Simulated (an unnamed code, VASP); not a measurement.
# One calculation of Si2C3, two programs

```
CELL_PARAMETERS angstrom
2.66275 0.00000 0.00000
-1.33138 2.30601 0.00000
0.00000 0.00000 20.79990
ATOMIC_POSITIONS crystal
Si 0.33333 0.66667 0.05138
Si 0.33333 0.66667 0.16745
Si 0.66667 0.33333 0.94862
Si 0.66667 0.33333 0.83255
C 0.33333 0.66667 0.89413
C 0.33333 0.66667 0.38648
C 0.33333 0.66667 0.61353
C 0.66667 0.33333 0.10587
C 0.66667 0.33333 0.38647
C 0.66667 0.33333 0.61352
```

Alike in both runs: functional PBE; k mesh 18 × 18 × 2; occupations gaussian, width 0.1 eV; no spin polarisation.

The unnamed code relaxed the structure, and its values are those at the end. VASP's run is a single point on that final structure, the one shown.

```csv
,VASP,unnamed code
version,VASP 6.6.1,unnamed code
potentials or method,"VASP PAW PBE potentials, release 64 (Si, C)","scalar-relativistic, plane waves, PAW"
plane-wave cutoff (eV),520,420
valence electrons in the cell,40,40
```

|  | VASP | unnamed code | unnamed code less VASP |
| --- | --- | --- | --- |
| gap on the k mesh at the Fermi level (eV) | none | none | - |
| pressure (GPa) | 0.0 | 0.0 | -0.04 |
| rms of the force components (eV/Å) | 0.010 | 0.001 | -0.0095 |

A gap of «none» marks a metal or a gap that the smearing closes.

Cost of the runs:

|  | unnamed code | VASP |
| --- | --- | --- |
| wall time | 5.0 min | not given |
| run on | 1 thread | 1 core |
| processor | Intel Xeon at 2.7 GHz | Intel Xeon Platinum 8488C (Sapphire Rapids) |
| launch command | `dft run input.yaml --threads 1 --pin off --max-ram 2560MiB --backend cpu --events-out ev --progress --plain --runs-dir out` | `mpirun -np 1 vasp_std > vasp.out` |

Each time is that of a single run on a shared host, so it is rough. The unnamed code's time covers its whole relaxation, of 10 steps. The unnamed code was a development build. These times show the scale of the cost.
